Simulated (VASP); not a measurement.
A run of VASP 6.6.1 is set up as follows.

Contents of INCAR:

```
SYSTEM = Ti8Si16O
PREC = Accurate
ENCUT = 520
EDIFF = 1E-6
ISMEAR = 1
SIGMA = 0.1
LREAL = .FALSE.
LASPH = .TRUE.
NELM = 120
ALGO = Normal
ISIF = 2
LWAVE = .FALSE.
LCHARG = .FALSE.
GGA = PE
NBANDS = 101
GGA_COMPAT = .FALSE.
```

KPOINTS

```
Automatic mesh
0
G
  5 3 3
  0 0 0
```

File POSCAR:

```
Ti8Si16O
1.0
    0.0000000000      4.1360883400      4.2779886300
    4.8081252000      0.0000000000      8.5559772600
    4.8081252000      8.2721766700      0.0000000000
Ti Si O
8 16 1
Direct
    0.4676085390      0.2627255682      0.2521322812
    0.7192821654      0.3964578179      0.3931457889
    0.4948128490      0.2526480836      0.7475887655
    0.7426004186      0.3758086020      0.8824406633
    0.4878483695      0.7555436422      0.2533834963
    0.7522799830      0.8760834161      0.3805088623
    0.4918111282      0.7521076073      0.7515541526
    0.7412664653      0.8770825660      0.8768767527
    0.8691828458      0.0690935296      0.4196892916
    0.1554277703      0.4186428572      0.0801328403
    0.1129807525      0.1801102994      0.0140651768
    0.4772294566      0.0202932763      0.2015075204
    0.8311032221      0.0849543943      0.9161749025
    0.1367440420      0.4268421283      0.5915521099
    0.0869668852      0.2073510249      0.5465357499
    0.4089053951      0.0439047882      0.6988146402
    0.8278456296      0.5918542857      0.4256951326
    0.1800625143      0.8974885484      0.0736922769
    0.0875876550      0.6985108569      0.0440124451
    0.3843334026      0.5596990184      0.2062833234
    0.8332017934      0.5826538629      0.9196175422
    0.1632389186      0.9203320115      0.5850181403
    0.0752166731      0.7129750048      0.5494442850
    0.3975471388      0.5486885621      0.7165838147
    0.8644290954      0.2115642788      0.2484990323
```

Potentials or basis: VASP PAW PBE potentials, release 64 (Ti_sv, Si, O).

Command:

```sh
$ cat potpaw_PBE.64/Ti_sv/POTCAR potpaw_PBE.64/Si/POTCAR potpaw_PBE.64/O/POTCAR > POTCAR
$ mpirun -np 1 vasp_std > vasp.out
```

Task: What does it give for the band gap on the k mesh?

Result: Zero (bands 83 and 84 overlap by 0.40 eV).

Task: What does it give for the pressure?

Result: 4.8 GPa.

Task: What does it give for the largest force?

Result: 0.046 eV/Å.

Stress tensor (GPa, compression positive):
```
 5.87 -0.22  1.14
-0.22  4.28  0.58
 1.14  0.58  4.19
```

Run time: the PBE single point behind this (25 atoms in its input) took 45 min of wall time on one MPI rank of Intel Xeon 8259CL. The host was shared with other jobs, which can slow a run.
